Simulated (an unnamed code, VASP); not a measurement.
## Two plane-wave programs on ZrN

```xyz
16
Lattice="0.0000 6.2025 0.0000 -5.3716 -3.1013 0.0000 0.0000 0.0000 25.9858" Properties=species:S:1:pos:R:3 pbc="T T T"
Zr    0.0000    4.1350   15.4835
Zr   -2.7147    2.5762   15.5783
Zr    0.0073    1.0629   15.5783
Zr   -2.6643   -0.5378   15.5783
Zr   -0.8933   -0.5118   18.4203
Zr   -3.5810   -2.0675   18.4496
Zr   -0.9006    2.5836   18.4203
Zr   -3.5776    1.0295   18.4203
N    -1.8137    4.0885   16.7861
N    -4.5050    2.6278   16.7861
N    -1.7905    1.0338   16.7850
N    -4.4244   -0.5137   16.7861
N    -2.6802   -0.5089   19.3217
N    -5.3813   -2.0667   19.3217
N    -2.6816    2.5756   19.3217
N    -5.3716    1.0338   19.2895
```

Alike in both runs: task single point; functional PBEsol; k mesh 6 × 6 × 1; occupations methfessel-paxton of order 1, width 0.1 eV; no spin polarisation.

```csv
,VASP,unnamed code
version,VASP 6.6.1,unnamed code
potentials or method,"VASP PAW PBE potentials, release 64 (Zr_sv, N)","scalar-relativistic, plane waves, PAW"
plane-wave cutoff (eV),520,420
valence electrons in the cell,136,136
```

```csv
,VASP,unnamed code,unnamed code less VASP
gap on the k mesh at the Fermi level (eV),none,none,-
rms of the force components (eV/Å),0.165,0.161,-0.0036
```

VASP's potentials were made for PBE, not for PBEsol, and the unnamed code warns of the same on its side. A gap of «none» marks a metal or a gap that the smearing closes. With one functional, cell and mesh, what is left measures potentials, basis and numerics. The unnamed code's warnings: vacuum below fermi.

Run times:

|  | VASP | unnamed code |
| --- | --- | --- |
| wall time | not given | 3.7 s |
| run on | 1 core | 4 threads |
| processor | virtual AMD Turin | AMD EPYC 7R13 (Zen 3) |
| GPUs | none | 1 NVIDIA H100 GPU |
| launch command | `mpirun -np 1 vasp_std > vasp.out` | not recorded |

Each time is that of a single run on a shared host, so it is rough. A time includes anything else that the run computed. The unnamed code was a development build.
